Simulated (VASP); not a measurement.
# In3Sb (P6/mmm) in VASP: a series of runs

Runs on In3Sb. Level: PBE. Tasks: single point, relaxation of cell and atoms.

Everything below comes from runs of VASP 6.6.1. Logs are shortened: lines on timing, memory, paths and dates and some standing lists are left out, and cuts for length are marked.

**1. The cell of the first run**

It takes space group P6/mmm (No. 191, hexagonal). The conventional cell has a = 5.540 Å, b = 5.540 Å, c = 4.433 Å, α = 90.00°, β = 90.00°, γ = 120.00°. In (site symmetry -6m2) has 6 In at 3.20 Å and 6 Sb at 3.89 Å within 4.2 Å. Within 2.9 Å of In (site symmetry 6/mmm) lie 2 Sb at 2.22 Å. Sb (site symmetry 6/mmm) has 2 In at 2.22 Å within 2.9 Å.

The cell was built from a structure type or drawn by symmetry, and may not be a known phase.

**2. Single point, PBE**

INCAR reads:

```
SYSTEM = In3Sb
ALGO     = Fast           ! electronic algorithm
EDIFF    = 1E-6           ! SCF threshold, eV
ENCUT    = 520            ! plane-wave cutoff, eV
GGA      = PE             ! functional
ISIF     = 2              ! what is computed and relaxed
ISMEAR   = 0              ! smearing method
LASPH    = .True.         ! aspherical terms in the spheres
LCHARG   = .True.         ! write CHGCAR
LELF     = .True.         ! ELF
LREAL    = .False.        ! projectors in reciprocal space
LVHAR    = .True.       
LWAVE    = .False.        ! write WAVECAR
NBANDS   = 30             ! bands
NELM     = 100            ! most SCF steps
PREC     = Accurate       ! precision mode
SIGMA    = 0.1            ! smearing width, eV
```

KPOINTS reads:

```
k-points
0
Gamma
  6 6 4
  0 0 0
```

POSCAR reads:

```
In3Sb
1.0
    5.5400021100      0.0000000000      0.0000000000
   -2.7700010500      4.7977825600      0.0000000000
    0.0000000000      0.0000000000      4.4330934200
In Sb
3 1
Direct
    0.3333333300      0.6666666700      0.0000000000
    0.6666666700      0.3333333300      0.0000000000
    0.0000000000      0.0000000000      0.0000000000
    0.0000000000      0.0000000000      0.5000000000
```

Potentials or basis: VASP PAW PBE potentials, release 64 (In_d, Sb).

The run is started by

```
cat potpaw_PBE.64/In_d/POTCAR potpaw_PBE.64/Sb/POTCAR > POTCAR
mpirun -np 1 vasp_std > vasp.out
```

OUTCAR:

```text
SYSTEM = In3Sb
   EDIFF = 1E-6
   ENCUT = 520
   GGA = PE
   ISIF = 2
   ISMEAR = 0
   LASPH = .True.
   LREAL = .False.
   NELM = 100
   PREC = Accurate

 ion  position               nearest neighbor table
   1  0.333  0.667  0.000-   2 3.20   3 3.20   2 3.20   3 3.20   3 3.20   2 3.20   4 3.89   4 3.89
                             4 3.89   4 3.89   4 3.89   4 3.89
   2  0.667  0.333  0.000-   1 3.20   3 3.20   1 3.20   3 3.20   3 3.20   1 3.20   4 3.89   4 3.89
                             4 3.89   4 3.89   4 3.89   4 3.89
   3  0.000  0.000  0.000-   4 2.22   4 2.22   1 3.20   2 3.20   1 3.20   2 3.20   2 3.20   1 3.20

   4  0.000  0.000  0.500-   3 2.22   3 2.22   1 3.89   1 3.89   2 3.89   2 3.89   1 3.89   1 3.89
                             2 3.89   2 3.89   2 3.89   2 3.89   1 3.89   1 3.89

  LATTYP: Found a hexagonal cell.
 ALAT       =     5.5400021100
 C/A-ratio  =     0.8001970635

  Lattice vectors:

 A1 = (   5.5400021100,   0.0000000000,   0.0000000000)
 A2 = (  -2.7700010500,   4.7977825600,   0.0000000000)
 A3 = (   0.0000000000,   0.0000000000,   4.4330934200)

Analysis of symmetry for initial positions (statically):
=====================================================================
 Subroutine PRICEL returns:
 Original cell was already a primitive cell.

 Routine SETGRP: Setting up the symmetry group for a
 hexagonal supercell.

 Subroutine GETGRP returns: Found 24 space group operations
 (whereof 24 operations were pure point group operations)
 out of a pool of 24 trial point group operations.

The static configuration has the point symmetry D_6h.

Analysis of symmetry for dynamics (positions and initial velocities):
=====================================================================
 Subroutine PRICEL returns:
 Original cell was already a primitive cell.

 Routine SETGRP: Setting up the symmetry group for a
 hexagonal supercell.

 Subroutine GETGRP returns: Found 24 space group operations
 (whereof 24 operations were pure point group operations)
 out of a pool of 24 trial point group operations.

The dynamic configuration has the point symmetry D_6h.

 Subroutine INISYM returns: Found 24 space group operations
 (whereof 24 operations are pure point group operations),
 and found     1 'primitive' translations

----------------------------------------------------------------------------------------

                                     Primitive cell

  volume of cell :     117.8304

  direct lattice vectors                    reciprocal lattice vectors
     5.540002110  0.000000000  0.000000000     0.180505346  0.104214810  0.000000000
    -2.770001050  4.797782560  0.000000000     0.000000000  0.208429621  0.000000000
     0.000000000  0.000000000  4.433093420     0.000000000  0.000000000  0.225576117

  length of vectors
     5.540002110  5.540002104  4.433093420     0.208429621  0.208429621  0.225576117

  position of ions in fractional coordinates (direct lattice)
     0.333333330  0.666666670  0.000000000
     0.666666670  0.333333330  0.000000000
     0.000000000  0.000000000  0.000000000
     0.000000000  0.000000000  0.500000000

  ion indices of the primitive-cell ions
   primitive index   ion index
                 1           1
                 2           2
                 3           3
                 4           4

----------------------------------------------------------------------------------------

 KPOINTS: k-points

Automatic generation of k-mesh.
 Grid dimensions read from file:
 generate k-points for:    6    6    4

 Generating k-lattice:

  Cartesian coordinates                     Fractional coordinates (reciprocal lattice)
     0.030084224  0.017369135  0.000000000     0.166666667  0.000000000  0.000000000
     0.000000000  0.034738270  0.000000000     0.000000000  0.166666667  0.000000000
     0.000000000  0.000000000  0.056394029     0.000000000  0.000000000  0.250000000

  Length of vectors
     0.034738270  0.034738270  0.056394029

  Shift w.r.t. Gamma in fractional coordinates (k-lattice)
     0.000000000  0.000000000  0.000000000

 Subroutine IBZKPT returns following result:
 ===========================================

 Found     21 irreducible k-points:

 Following reciprocal coordinates:
            Coordinates               Weight
  0.000000  0.000000  0.000000      1.000000
  0.166667  0.000000  0.000000      6.000000
  0.333333  0.000000  0.000000      6.000000
  0.500000  0.000000  0.000000      3.000000
  0.166667  0.166667  0.000000      6.000000
  0.333333  0.166667  0.000000     12.000000
[... 13 lines left out ...]
  0.333333  0.166667  0.500000     12.000000
  0.333333  0.333333  0.500000      2.000000
   k-points           NKPTS =     21   k-points in BZ     NKDIM =     21   number of bands    NBANDS=     30
   number of dos      NEDOS =    301   number of ions     NIONS =      4
   total plane-waves  NPLWV =  63504
   dimension x,y,z NGX =    42 NGY =   42 NGZ =   36
[... 34 lines left out ...]
     AMIX_MAG =   1.60;   BMIX_MAG =  1.00
  volume/ion in A,a.u.               =      29.46       198.79
  Fermi-wavevector in a.u.,A,eV,Ry     =   1.178890  2.227779 18.909125  1.389782
  Thomas-Fermi vector in A             =   2.315211
   LORBIT       =      0    0 simple, 1 ext, 2 COOP (PROOUT), +10 PAW based schemes
   GGA     = PE    functional components
   LHFCALC =     F    Hartree Fock is set to
   AEXX    =    0.0000 exact exchange contribution
   IVDW    =     0    specifies the selected vdW correction
   LEPSILON=     F    determine dielectric tensor
   LRPA    =     F    only Hartree local field effects (RPA)
 non-spin polarized calculation
 RMM-DIIS sequential band-by-band and
 Gauss-broadening in eV      SIGMA  =   0.10
  energy-cutoff  :      520.00
  volume of cell :      117.83
 maximum number of plane-waves:      3196
 NGX is ok and might be reduce to    42
   NGX = 21   NGY = 21   NGZ = 17

 number of electron      43.9999973 magnetization

 Free energy of the ion-electron system (eV)
  ---------------------------------------------------
  ext. energy  EPLUGINS =         0.00000000
  ---------------------------------------------------
  free energy    TOTEN  =        -6.29106952 eV

  energy without entropy =       -6.27742252  energy(sigma->0) =       -6.28424602

 E-fermi :   6.5957     XC(G=0):  -9.4433

 val. band max:        6.5741080123   @ k =   0.0000   0.0000   0.5000
 cond. band min:       6.6173691994   @ k =   0.1667   0.0000   0.2500
 fundamental gap:      0.0432611872
 Fermi energy:         6.5957141441

 k-point     1 :       0.0000    0.0000    0.0000
  band No.  band energies     occupation
      1     -10.3206      2.00000
      2      -9.3476      2.00000
      3      -9.3476      2.00000
      4      -8.9623      2.00000
      5      -8.9623      2.00000
      6      -8.1674      2.00000
[... 22 lines left out ...]
     29      13.0376      0.00000
     30      13.7327      0.00000

 k-point     2 :       0.1667    0.0000    0.0000
  band No.  band energies     occupation
      1     -10.3199      2.00000
      2      -9.3482      2.00000
      3      -9.3473      2.00000
      4      -8.9699      2.00000
      5      -8.9684      2.00000
      6      -8.1603      2.00000
[... 22 lines left out ...]
     29      13.4763      0.00000
     30      13.4994      0.00000

 k-point     3 :       0.3333    0.0000    0.0000
  band No.  band energies     occupation
      1     -10.3185      2.00000
      2      -9.3493      2.00000
      3      -9.3465      2.00000
      4      -8.9902      2.00000
      5      -8.9799      2.00000
      6      -8.1456      2.00000
[... 22 lines left out ...]
     29      12.1058      0.00000
     30      13.2042      0.00000

 k-point     4 :       0.5000    0.0000    0.0000
  band No.  band energies     occupation
      1     -10.3178      2.00000
      2      -9.3499      2.00000
      3      -9.3460      2.00000
      4      -9.0025      2.00000
      5      -8.9854      2.00000
      6      -8.1569      2.00000
[... 517 lines left out ...]
     29      12.7417      0.00000
     30      13.6449      0.00000

 k-point    20 :       0.3333    0.1667    0.5000
  band No.  band energies     occupation
      1     -10.2488      2.00000
      2      -9.4633      2.00000
      3      -9.4609      2.00000
      4      -9.0006      2.00000
      5      -8.9914      2.00000
      6      -8.1902      2.00000
[... 22 lines left out ...]
     29      12.5621      0.00000
     30      13.6566      0.00000

 k-point    21 :       0.3333    0.3333    0.5000
  band No.  band energies     occupation
      1     -10.2486      2.00000
      2      -9.4621      2.00000
      3      -9.4621      2.00000
      4      -9.0019      2.00000
      5      -9.0019      2.00000
      6      -8.2125      2.00000
[... 22 lines left out ...]
     29      13.2504      0.00000
     30      14.1625      0.00000

------------------------ aborting loop because EDIFF is reached ----------------------------------------

  FORCE on cell =-STRESS in cart. coord.  units (eV):
  Direction    XX          YY          ZZ          XY          YZ          ZX
  --------------------------------------------------------------------------------------
  -------------------------------------------------------------------------------------
  Total        2.8465486      2.8465486     43.5951591      0.0000000      0.0000000      0.0000000
  in kB       38.7054229     38.7054228    592.7771774      0.0000000      0.0000000      0.0000000
  external PRESSURE =     223.3960077 kB  Pullay stress =       0.0000000 kB

 VOLUME and BASIS-vectors are now :
 -----------------------------------------------------------------------------
  energy-cutoff  :      520.00
  volume of cell :      117.83
      direct lattice vectors                 reciprocal lattice vectors
     5.540002110  0.000000000  0.000000000     0.180505346  0.104214810  0.000000000
    -2.770001050  4.797782560  0.000000000     0.000000000  0.208429621  0.000000000
     0.000000000  0.000000000  4.433093420     0.000000000  0.000000000  0.225576117

 POSITION                                       TOTAL-FORCE (eV/Angst)
 -----------------------------------------------------------------------------------
     -0.00000      3.19852      0.00000         0.000000     -0.000000      0.000000
      2.77000      1.59926      0.00000        -0.000000      0.000000      0.000000
      0.00000      0.00000      0.00000        -0.000000      0.000000      0.000000
      0.00000      0.00000      2.21655        -0.000000      0.000000      0.000000
 -----------------------------------------------------------------------------------
    total drift:                                0.000000     -0.000000     -0.000000

  FREE ENERGIE OF THE ION-ELECTRON SYSTEM (eV)
  ---------------------------------------------------
  free  energy   TOTEN  =        -6.2910695202 eV

  energy  without entropy=       -6.2774225173  energy(sigma->0) =       -6.28424602
```

It took 58 s on 1 thread of Intel Xeon 6975P-C (Granite Rapids), shared host; peak memory 0.26 GiB.

Results:

* Free energy: -6.2911 eV
* Pressure: 22.3 GPa
* Band gap on the k mesh: zero (bands 22 and 23 overlap by 1.65 eV)

Caveat: the cell stands under pressure; spin-orbit coupling is left out, which moves the levels of the heavy elements.

**3. Single point, PBE**

This run uses another cell than the first one, of 38.46 Å³/atom.

INCAR reads:

```
SYSTEM = In3Sb
ALGO = Normal
EDIFF = 1E-6
ENCUT = 520
GGA = PE
ISIF = 2
ISMEAR = 0
LASPH = .TRUE.
LCHARG = .FALSE.
LREAL = .FALSE.
LWAVE = .FALSE.
NBANDS = 30
NELM = 100
PREC = Accurate
SIGMA = 0.1
```

KPOINTS reads:

```
k-points
0
G
  6 6 4
  0 0 0
```

POSCAR reads:

```
In3Sb
1.0
    5.5633555406     -0.0000000029      0.0000000000
   -2.7816777678      4.8180072299      0.0000000000
    0.0000000000      0.0000000000      5.7401184432
In Sb
3 1
Direct
    0.3333333333      0.6666666667      0.0000000000
    0.6666666667      0.3333333333      0.0000000000
    0.0000000000      0.0000000000      0.0000000000
    0.0000000000      0.0000000000      0.5000000000
```

Potentials or basis: VASP PAW PBE potentials, release 64 (In_d, Sb).

The run is started by

```
cat potpaw_PBE.64/In_d/POTCAR potpaw_PBE.64/Sb/POTCAR > POTCAR
mpirun -np 1 vasp_std > vasp.out
```

It took 53 s on 1 thread of Intel Xeon 6975P-C (Granite Rapids), shared host; peak memory 0.31 GiB.

It converged, with:

- Free energy: -10.3002 eV
- Pressure: 0.0 GPa
- Band gap on the k mesh: zero (bands 22 and 23 overlap by 0.84 eV)

Stress tensor (GPa, compression positive):
```
 0.08  0.00  0.00
 0.00  0.08  0.00
 0.00  0.00 -0.10
```

Levels at points of the mesh, in eV from the Fermi level:
| k point | band 19 | band 20 | band 21 | band 22 | band 23 | band 24 | band 25 | band 26 |
| --- | --- | --- | --- | --- | --- | --- | --- | --- |
| (0.00, 0.00, 0.00) | -1.61 | -1.36 | -1.16 | -1.16 | 0.01 | 0.01 | 1.79 | 1.94 |
| (0.50, 0.00, 0.00) | -2.54 | -2.47 | -2.42 | -0.23 | 0.84 | 1.01 | 2.72 | 4.00 |
| (0.00, 0.00, 0.50) | -1.53 | -0.07 | -0.07 | -0.02 | 0.03 | 0.03 | 0.12 | 0.12 |
| (0.50, 0.00, 0.50) | -3.09 | -2.01 | -1.61 | -0.22 | 1.44 | 2.19 | 3.09 | 3.83 |

Caveat: spin-orbit coupling is left out, which moves the levels of the heavy elements.

**4. Relaxation of cell and atoms, PBE**

INCAR reads:

```
SYSTEM = In3Sb
ALGO     = Fast           ! electronic algorithm
EDIFF    = 1E-6           ! SCF threshold, eV
EDIFFG   = -0.04          ! ionic threshold
ENCUT    = 600            ! plane-wave cutoff, eV
GGA      = PE             ! functional
IBRION   = 2              ! ionic algorithm
ISIF     = 3              ! what is computed and relaxed
ISMEAR   = 0              ! smearing method
LASPH    = .True.         ! aspherical terms in the spheres
LCHARG   = .False.        ! write CHGCAR
LREAL    = .False.        ! projectors in reciprocal space
LWAVE    = .False.        ! write WAVECAR
NELM     = 100            ! most SCF steps
NSW      = 90             ! ionic steps
PREC     = Accurate       ! precision mode
SIGMA    = 0.1            ! smearing width, eV
```

KPOINTS reads:

```
k-points
0
Gamma
  6 6 4
  0 0 0
```

POSCAR reads:

```
In3Sb
1.0
    5.5400021100      0.0000000000      0.0000000000
   -2.7700010500      4.7977825600      0.0000000000
    0.0000000000      0.0000000000      4.4330934200
In Sb
3 1
Direct
    0.3333333300      0.6666666700      0.0000000000
    0.6666666700      0.3333333300      0.0000000000
    0.0000000000      0.0000000000      0.0000000000
    0.0000000000      0.0000000000      0.5000000000
```

The run is started by

```
cat potpaw_PBE.64/In_d/POTCAR potpaw_PBE.64/Sb/POTCAR > POTCAR
mpirun -np 1 vasp_std > vasp.out
```

Run time: 8.6 min. Hardware: 1 thread of Intel Xeon 6975P-C (Granite Rapids), shared host; peak memory 0.33 GiB.

It converged, with:

```
Free energy                           : -10.2931 eV
Relaxed volume                        : 38.53 Å³/atom
Relaxed cell                          : a = 5.573 Å, b = 5.573 Å, c = 5.729 Å, α = 90.00°, β = 90.00°, γ = 120.00°
Space group after relaxing (to 0.1 Å) : P6/mmm (No. 191)
Energy gained by relaxing             : 1000.4 meV/atom
Ionic steps                           : 12
Pressure after relaxing               : 0.0 GPa
Band gap on the k mesh                : zero (bands 22 and 23 overlap by 0.85 eV)
```

Step by step:
| step | energy change (eV) | largest force (eV/Å) | pressure (GPa) | volume (Å³) |
| --- | --- | --- | --- | --- |
| 1 | 0.0000 | 0.0000 | 22.37 | 117.83 |
| 2 | -3.1487 | 0.0000 | -2.93 | 192.50 |
| 3 | -3.9745 | 0.0000 | 0.25 | 153.92 |
| 4 | -3.9847 | 0.0000 | -0.88 | 160.54 |
| 5 | -3.9932 | 0.0000 | -0.34 | 157.79 |
| 6 | -3.9925 | 0.0000 | -0.49 | 158.61 |
| 7 | -3.9991 | 0.0000 | -0.28 | 156.67 |
| 8 | -4.0004 | 0.0000 | -0.23 | 155.94 |
| 9 | -4.0010 | 0.0000 | -0.04 | 154.49 |
| 10 | -4.0011 | 0.0000 | -0.16 | 155.05 |
| 11 | -4.0011 | 0.0000 | -0.14 | 154.89 |
| 12 | -4.0017 | 0.0000 | 0.01 | 154.11 |

Final structure:
```
In Sb
1.0
     5.57318    0.00000    0.00000
    -2.78659    4.82652    0.00000
     0.00000    0.00000    5.72905
In Sb
3 1
Direct
  0.33333 0.66667 0.00000
  0.66667 0.33333 0.00000
  0.00000 0.00000 0.00000
  0.00000 0.00000 0.50000
```

Levels at points of the mesh, in eV from the Fermi level:
```tsv
k point	band 19	band 20	band 21	band 22	band 23	band 24	band 25	band 26
(0.00, 0.00, 0.00)	-1.63	-1.37	-1.17	-1.17	0.01	0.01	1.79	1.95
(0.50, 0.00, 0.00)	-2.54	-2.46	-2.42	-0.22	0.85	1.02	2.72	4.00
(0.00, 0.00, 0.50)	-1.54	-0.06	-0.06	-0.01	0.03	0.03	0.12	0.12
(0.50, 0.00, 0.50)	-3.10	-2.00	-1.61	-0.22	1.44	2.21	3.09	4.06
```

Caveat: the volume moved by over 15 % at a fixed basis, so the end points are rough; spin-orbit coupling is left out, which moves the levels of the heavy elements.

**5. Single point, PBE**

This run uses another cell than the first one, of 38.30 Å³/atom.

INCAR reads:

```
SYSTEM = In3Sb
PREC = Accurate ; ENCUT = 520
EDIFF = 1E-6 ; ISMEAR = 0
SIGMA = 0.1 ; LREAL = .False.
LASPH = .True. ; NELM = 80
ALGO = Fast ; ISIF = 2
LWAVE = .False. ; LCHARG = .True.
GGA = PE ; LELF = .True.
LVHAR = .True. ; NBANDS = 30
```

KPOINTS reads:

```
Automatic mesh
0
Gamma
  12 12 8
  0 0 0
```

POSCAR reads:

```
In3Sb
1.0
    5.5820235834      0.0000000000      0.0000000000
   -2.7910117917      4.8341742278      0.0000000000
    0.0000000000      0.0000000000      5.6768221951
In Sb
3 1
Direct
    0.3333333333      0.6666666667      0.0000000000
    0.6666666667      0.3333333333      0.0000000000
    0.0000000000      0.0000000000      0.0000000000
    0.0000000000      0.0000000000      0.5000000000
```

The run is started by

```
cat potpaw_PBE.64/In_d/POTCAR potpaw_PBE.64/Sb/POTCAR > POTCAR
mpirun -np 1 vasp_std > vasp.out
```

Run time: 3.9 min. Hardware: 1 thread of Intel Xeon 6975P-C (Granite Rapids), shared host; peak memory 0.51 GiB.

Results (log left out):

| Item | Value |
| --- | --- |
| Free energy | -10.3501 eV |
| Pressure | 0.0 GPa |
| Band gap on the k mesh | zero (bands 22 and 23 overlap by 0.90 eV) |

Levels at points of the mesh, in eV from the Fermi level:
| k point | band 20 | band 21 | band 22 | band 23 | band 24 | band 25 |
| --- | --- | --- | --- | --- | --- | --- |
| (0.00, 0.00, 0.00) | -1.48 | -1.32 | -1.32 | -0.09 | -0.09 | 1.69 |
| (0.50, 0.00, 0.00) | -2.59 | -2.51 | -0.29 | 0.79 | 0.96 | 2.65 |
| (0.00, 0.00, 0.50) | -0.19 | -0.19 | -0.08 | -0.08 | -0.08 | 0.03 |
| (0.50, 0.00, 0.50) | -2.10 | -1.71 | -0.33 | 1.35 | 2.17 | 3.04 |

Caveat: spin-orbit coupling is left out, which moves the levels of the heavy elements.

**6. Overview**

```csv
task,cell,k mesh,cutoff (eV),gap on the mesh (eV),pressure (GPa)
single point,"a = 5.540, b = 5.540, c = 4.433 Å, angles 90.0, 90.0, 120.0°, 4 atoms",6 × 6 × 4,520,none,22.3
single point,"a = 5.563, b = 5.563, c = 5.740 Å, angles 90.0, 90.0, 120.0°, 4 atoms",6 × 6 × 4,520,none,0.0
relaxation of cell and atoms,"relaxed from a = 5.540, b = 5.540, c = 4.433 Å, angles 90.0, 90.0, 120.0°, 4 atoms",6 × 6 × 4,600,none,0.0
single point,"a = 5.582, b = 5.582, c = 5.677 Å, angles 90.0, 90.0, 120.0°, 4 atoms",12 × 12 × 8,520,none,0.0
```

Alike in all rows: level PBE; potentials or basis VASP PAW PBE potentials, release 64 (In_d, Sb); no spin polarisation; smearing gaussian 0.1 eV.

Caveats: spin-orbit coupling is left out, which moves the levels of the heavy elements; the cell stands under pressure (at least some runs); the volume moved by over 15 % at a fixed basis, so the end points are rough (at least some runs).

Absolute energies hang on the potentials; compare differences alone.
